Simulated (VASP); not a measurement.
# Fe (Im-3m) in VASP: single point with PBE

Aim: the single point of Fe with PBE.

All numbers are computed with VASP 6.6.1; they aren't measurements. Logs are shortened: lines on timing, memory, paths and dates and some standing lists are left out, and cuts for length are marked.

## (1) The cell of the first run

The structure is cubic, space group Im-3m (No. 229). The conventional cell has a = 2.830 Å, b = 2.830 Å, c = 2.830 Å, α = 90.00°, β = 90.00°, γ = 90.00°. Within 3.2 Å of Fe (site symmetry m-3m) lie 14 Fe at 2.45 to 2.83 Å.

## (2) Single point, PBE, collinear spin, ferromagnetic start

INCAR

```
PREC     = Accurate       # precision mode
ENCUT    = 600            # plane-wave cutoff, eV
EDIFF    = 1E-6           # SCF threshold, eV
ISMEAR   = -1             # smearing method
SIGMA    = 0.05           # smearing width, eV
LREAL    = F              # projectors in reciprocal space
LASPH    = T              # aspherical terms in the spheres
NELM     = 200            # most SCF steps
ALGO     = Normal         # electronic algorithm
ISIF     = 2              # what is computed and relaxed
LWAVE    = F              # write WAVECAR
LCHARG   = T              # write CHGCAR
ISPIN    = 2              # spin polarisation
MAGMOM   = 2.2            # initial moments
LORBIT   = 11             # projections on sites
LMAXMIX  = 4              # l up to which the mixer works
GGA      = PE             # functional
LELF     = T              # ELF
LVHAR    = T            
NBANDS   = 14             # bands
GGA_COMPAT= F
```

KPOINTS

```
regular mesh
0
Gamma
  8 8 8
```

POSCAR

```
Fe
1.0
   -1.4150000000      1.4150000000      1.4150000000
    1.4150000000     -1.4150000000      1.4150000000
    1.4150000000      1.4150000000     -1.4150000000
Fe
1
Direct
    0.0000000000      0.0000000000      0.0000000000
```

Potentials or basis: VASP PAW PBE potentials, release 64 (Fe).

On the command line:

```bash
cat potpaw_PBE.64/Fe/POTCAR > POTCAR
mpirun -np 1 vasp_std > vasp.out
```

OUTCAR:

```text
PREC = Accurate
   ENCUT = 600
   EDIFF = 1E-6
   ISMEAR = -1
   LREAL = F
   LASPH = T
   NELM = 200
   ISIF = 2
   ISPIN = 2
   LORBIT = 11
   GGA = PE

 ion  position               nearest neighbor table
   1  0.000  0.000  0.000-

  LATTYP: Found a body centered cubic cell.
 ALAT       =     2.8300000000

  Lattice vectors:

 A1 = (  -1.4150000000,   1.4150000000,   1.4150000000)
 A2 = (   1.4150000000,  -1.4150000000,   1.4150000000)
 A3 = (   1.4150000000,   1.4150000000,  -1.4150000000)

Analysis of symmetry for initial positions (statically):
=====================================================================
 Subroutine PRICEL returns:
 Original cell was already a primitive cell.

 Routine SETGRP: Setting up the symmetry group for a
 body centered cubic supercell.

 Subroutine GETGRP returns: Found 48 space group operations
 (whereof 48 operations were pure point group operations)
 out of a pool of 48 trial point group operations.

The static configuration has the point symmetry O_h .

Analysis of symmetry for dynamics (positions and initial velocities):
=====================================================================
 Subroutine PRICEL returns:
 Original cell was already a primitive cell.

 Routine SETGRP: Setting up the symmetry group for a
 body centered cubic supercell.

 Subroutine GETGRP returns: Found 48 space group operations
 (whereof 48 operations were pure point group operations)
 out of a pool of 48 trial point group operations.

The dynamic configuration has the point symmetry O_h .

Analysis of structural, dynamic, and magnetic symmetry:
=====================================================================
 Subroutine PRICEL returns:
 Original cell was already a primitive cell.

 Routine SETGRP: Setting up the symmetry group for a
 body centered cubic supercell.

 Subroutine GETGRP returns: Found 48 space group operations
 (whereof 48 operations were pure point group operations)
 out of a pool of 48 trial point group operations.

The overall configuration has the point symmetry O_h .

 Subroutine INISYM returns: Found 48 space group operations
 (whereof 48 operations are pure point group operations),
 and found     1 'primitive' translations

----------------------------------------------------------------------------------------

                                     Primitive cell

  volume of cell :      11.3326

  direct lattice vectors                    reciprocal lattice vectors
    -1.415000000  1.415000000  1.415000000     0.000000000  0.353356890  0.353356890
     1.415000000 -1.415000000  1.415000000     0.353356890  0.000000000  0.353356890
     1.415000000  1.415000000 -1.415000000     0.353356890  0.353356890  0.000000000

  length of vectors
     2.450851893  2.450851893  2.450851893     0.499722107  0.499722107  0.499722107

  position of ions in fractional coordinates (direct lattice)
     0.000000000  0.000000000  0.000000000

  ion indices of the primitive-cell ions
   primitive index   ion index
                 1           1

----------------------------------------------------------------------------------------

 KPOINTS: regular mesh

Automatic generation of k-mesh.
 Grid dimensions read from file:
 generate k-points for:    8    8    8

 Generating k-lattice:

  Cartesian coordinates                     Fractional coordinates (reciprocal lattice)
     0.000000000  0.044169611  0.044169611     0.125000000  0.000000000  0.000000000
     0.044169611  0.000000000  0.044169611     0.000000000  0.125000000  0.000000000
     0.044169611  0.044169611  0.000000000     0.000000000  0.000000000  0.125000000

  Length of vectors
     0.062465263  0.062465263  0.062465263

  Shift w.r.t. Gamma in fractional coordinates (k-lattice)
     0.000000000  0.000000000  0.000000000

 Subroutine IBZKPT returns following result:
 ===========================================

 Found     29 irreducible k-points:

 Following reciprocal coordinates:
            Coordinates               Weight
  0.000000  0.000000  0.000000      1.000000
  0.125000  0.000000  0.000000     12.000000
  0.250000  0.000000  0.000000     12.000000
  0.375000  0.000000  0.000000     12.000000
  0.500000  0.000000  0.000000      6.000000
  0.125000  0.125000  0.000000     24.000000
[... 16 lines left out ...]
 -0.250000  0.250000  0.250000      6.000000
 -0.375000  0.375000  0.250000     24.000000
 [... further k-points ...]
   k-points           NKPTS =     29   k-points in BZ     NKDIM =     29   number of bands    NBANDS=     14
   number of dos      NEDOS =    301   number of ions     NIONS =      1
   total plane-waves  NPLWV =   8000
   dimension x,y,z NGX =    20 NGY =   20 NGZ =   20
   dimension x,y,z NGXF=    40 NGYF=   40 NGZF=   40
   ions per type =               1
   NGX,Y,Z   is equivalent  to a cutoff of  13.57, 13.57, 13.57 a.u.
   NGXF,Y,Z  is equivalent  to a cutoff of  27.13, 27.13, 27.13 a.u.
 SYSTEM =  unknown system
   PREC   = accura    normal or accurate (medium, high low for compatibility)
   ISTART =      0    job   : 0-new  1-cont  2-samecut
   ICHARG =      2    charge: 1-file 2-atom 10-const
   ISPIN  =      2    spin polarized calculation?
   LNONCOLLINEAR =      F non collinear calculations
   LSORBIT =      F    spin-orbit coupling
   LASPH  =      T    aspherical Exc in radial PAW
   ENCUT  =  600.0 eV  44.10 Ry    6.64 a.u.   4.89  4.89  4.89*2*pi/ulx,y,z
   NELM   =    200;   NELMIN=  2; NELMDL= -5     # of ELM steps
   EDIFF  = 0.1E-05   stopping-criterion for ELM
   LREAL  =      F    real-space projection
   EDIFFG = 0.1E-04   stopping-criterion for IOM
   NSW    =      0    number of steps for IOM
   IBRION =     -1    ionic relax: 0-MD 1-quasi-New 2-CG
   NFREE  =      0    steps in history (QN), initial steepest desc. (CG)
   ISIF   =      2    stress and relaxation
   ISYM   =      2    0-nonsym 1-usesym 2-fastsym
   POTIM  = 0.5000    time-step for ionic-motion
   TEBEG  =    0.0;   TEEND  =   0.0 temperature during run
   PSTRESS=    0.0 pullay stress
   NELECT =       8.0000    total number of electrons
   NUPDOWN=      -1.0000    fix difference up-down
   EMIN   =  10.00;   EMAX   =-10.00  energy-range for DOS
   EFERMI =   0.00;   METHOD = LEGACY
   ISMEAR =    -1;   SIGMA  =   0.05  broadening in eV -4-tet -1-fermi 0-gaus
   EFERMI_NEDOS =   21; number of points for ismear=-14 and -15
   IALGO  =     38    algorithm
   IMIX   =      4    mixing-type and parameters
     AMIX     =   0.40;   BMIX     =  1.00
     AMIX_MAG =   1.60;   BMIX_MAG =  1.00
  volume/ion in A,a.u.               =      11.33        76.48
  Fermi-wavevector in a.u.,A,eV,Ry     =   1.457678  2.754613 28.910018  2.124826
  Thomas-Fermi vector in A             =   2.574452
   LORBIT       =     11    0 simple, 1 ext, 2 COOP (PROOUT), +10 PAW based schemes
   GGA     = PE    functional components
   LHFCALC =     F    Hartree Fock is set to
   AEXX    =    0.0000 exact exchange contribution
   IVDW    =     0    specifies the selected vdW correction
   LEPSILON=     F    determine dielectric tensor
   LRPA    =     F    only Hartree local field effects (RPA)
 spin polarized calculation
  energy-cutoff  :      600.00
  volume of cell :       11.33
 maximum number of plane-waves:       386
   NGX =  9   NGY =  9   NGZ =  9

 number of electron       8.0000006 magnetization       2.0765411

 Free energy of the ion-electron system (eV)
  ---------------------------------------------------
  ext. energy  EPLUGINS =         0.00000000
  ---------------------------------------------------
  free energy    TOTEN  =        -8.23013222 eV

  energy without entropy =       -8.21717991  energy(sigma->0) =       -8.22365607

 E-fermi :   5.8381     XC(G=0): -13.1327

 val. band max:        5.8283104951   @ k =   0.3750   0.0000   0.0000
 cond. band min:       5.8483653836   @ k =  -0.3750   0.5000   0.2500
 fundamental gap:      0.0200548885
 Fermi energy:         5.8381368081

 spin component 1

 k-point     1 :       0.0000    0.0000    0.0000
  band No.  band energies     occupation
      1      -2.5801      1.00000
      2       3.5903      1.00000
      3       3.5903      1.00000
      4       3.5903      1.00000
      5       4.7786      1.00000
      6       4.7786      1.00000
      7      30.9110      0.00000
      8      30.9110      0.00000
      9      30.9110      0.00000
     10      36.0004      0.00000
     11      36.0004      0.00000
     12      38.3454      0.00000
     13      38.3454      0.00000
     14      38.3454      0.00000
[... 375 lines left out ...]
 k-point    24 :      -0.3750    0.3750    0.2500
  band No.  band energies     occupation
      1       1.7255      1.00000
      2       2.2233      1.00000
      3       4.0500      1.00000
      4       4.4745      1.00000
      5       5.6451      0.97939
      6       8.2100      0.00000
      7      17.7043      0.00000
      8      20.6544      0.00000
      9      23.3347      0.00000
     10      26.8273      0.00000
     11      36.5710      0.00000
     12      38.5098      0.00000
     13      41.4594      0.00000
     14      46.2183      0.00000

 [... further k-points ...]

 spin component 2

 k-point     1 :       0.0000    0.0000    0.0000
  band No.  band energies     occupation
      1      -2.4514      1.00000
      2       5.3779      0.99990
      3       5.3780      0.99990
      4       5.3781      0.99990
      5       7.4643      0.00000
      6       7.4645      0.00000
      7      30.6301      0.00000
      8      30.6301      0.00000
      9      30.6301      0.00000
     10      36.1816      0.00000
     11      36.1816      0.00000
     12      38.9222      0.00000
     13      38.9222      0.00000
     14      38.9223      0.00000
[... 375 lines left out ...]
 k-point    24 :      -0.3750    0.3750    0.2500
  band No.  band energies     occupation
      1       2.9398      1.00000
      2       4.1178      1.00000
      3       5.7806      0.75952
      4       6.3410      0.00004
      5       7.6404      0.00000
      6       9.7051      0.00000
      7      18.4470      0.00000
      8      21.1709      0.00000
      9      23.9407      0.00000
     10      27.2660      0.00000
     11      37.2644      0.00000
     12      38.8761      0.00000
     13      41.8766      0.00000
     14      46.5814      0.00000

 [... further k-points ...]

------------------------ aborting loop because EDIFF is reached ----------------------------------------

  FORCE on cell =-STRESS in cart. coord.  units (eV):
  Direction    XX          YY          ZZ          XY          YZ          ZX
  --------------------------------------------------------------------------------------
  -------------------------------------------------------------------------------------
  Total       -0.0995503     -0.0995503     -0.0995503     -0.0000000      0.0000000     -0.0000000
  in kB      -14.0742106    -14.0742106    -14.0742106     -0.0000000      0.0000000     -0.0000000
  external PRESSURE =     -14.0742106 kB  Pullay stress =       0.0000000 kB

 VOLUME and BASIS-vectors are now :
 -----------------------------------------------------------------------------
  energy-cutoff  :      600.00
  volume of cell :       11.33
      direct lattice vectors                 reciprocal lattice vectors
    -1.415000000  1.415000000  1.415000000     0.000000000  0.353356890  0.353356890
     1.415000000 -1.415000000  1.415000000     0.353356890  0.000000000  0.353356890
     1.415000000  1.415000000 -1.415000000     0.353356890  0.353356890  0.000000000

 POSITION                                       TOTAL-FORCE (eV/Angst)
 -----------------------------------------------------------------------------------
      0.00000      0.00000      0.00000         0.000000     -0.000000      0.000000
 -----------------------------------------------------------------------------------
    total drift:                                0.000000     -0.000000      0.000000

  FREE ENERGIE OF THE ION-ELECTRON SYSTEM (eV)
  ---------------------------------------------------
  free  energy   TOTEN  =        -8.2301322244 eV

  energy  without entropy=       -8.2171799111  energy(sigma->0) =       -8.22365607

 total charge

# of ion       s       p       d       tot
------------------------------------------
    1        0.486   0.542   6.246   7.274

 magnetization (x)

# of ion       s       p       d       tot
------------------------------------------
    1       -0.016  -0.062   2.156   2.078
```

Run time: 14 s. Hardware: 1 thread of Intel Xeon 8481C, shared host; peak memory 0.14 GiB.

What came out:

```
Free energy                                           : -8.2301 eV
Pressure                                              : -1.4 GPa
Net moment                                            : 2.08 μB per cell
Site moments                                          : Fe +2.08 μB
Valence electrons inside the program's atomic spheres : Fe 7.27
```

Caveat: the k points lie up to 0.39 Å⁻¹ apart.
